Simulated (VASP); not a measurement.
Here is a VASP 6.6.1 calculation.

The input INCAR:

```
SYSTEM = CoSn
PREC = Accurate
ENCUT = 520
EDIFF = 1E-7
ISMEAR = 0
SIGMA = 0.1
LREAL = .False.
LASPH = .True.
NELM = 80
ALGO = Fast
ISIF = 2
LWAVE = .False.
LCHARG = .True.
GGA = PS
LELF = .True.
LVHAR = .True.
NBANDS = 44
```

The input KPOINTS:

```
Automatic mesh
0
Gamma
  12 12 8
  0 0 0
```

File POSCAR:

```
CoSn
1.0
    5.0109271822      0.0000000000      0.0000000000
   -2.5054635911      4.3395902363      0.0000000000
    0.0000000000      0.0000000000      4.2614683405
Co Sn
3 3
Direct
    0.0000000000      0.5000000000      0.0000000000
    0.5000000000      0.5000000000      0.0000000000
    0.5000000000      0.0000000000      0.0000000000
    0.6666666667      0.3333333333      0.5000000000
    0.3333333333      0.6666666667      0.5000000000
    0.0000000000      0.0000000000      0.0000000000
```

Potentials or basis: VASP PAW PBE potentials, release 64 (Co, Sn_d).

The run is started by

```bash
$ cat potpaw_PBE.64/Co/POTCAR potpaw_PBE.64/Sn_d/POTCAR > POTCAR
$ mpirun -np 1 vasp_std > vasp.out
```

(1) Predict the band gap on the k mesh.

(2) Estimate the pressure.

## Answers

(1) zero (an odd number of electrons rules out a gap without spin polarisation).

(2) 10.7 GPa.

Caveat: the cell differs from its parent crystal (biaxial strain in the a-b plane: -4.0 %, then relaxed in part); the cell stands under pressure; the PAW data sets were made with another functional, which shifts forces and pressure a little; spin-orbit coupling is left out, which moves the levels of the heavy elements; the run has no spin polarisation.

The PBEsol single point behind this (6 atoms in its input) took 3.6 min of wall time on one MPI rank of Intel Xeon 6975P-C (Granite Rapids). The host was shared with other jobs.
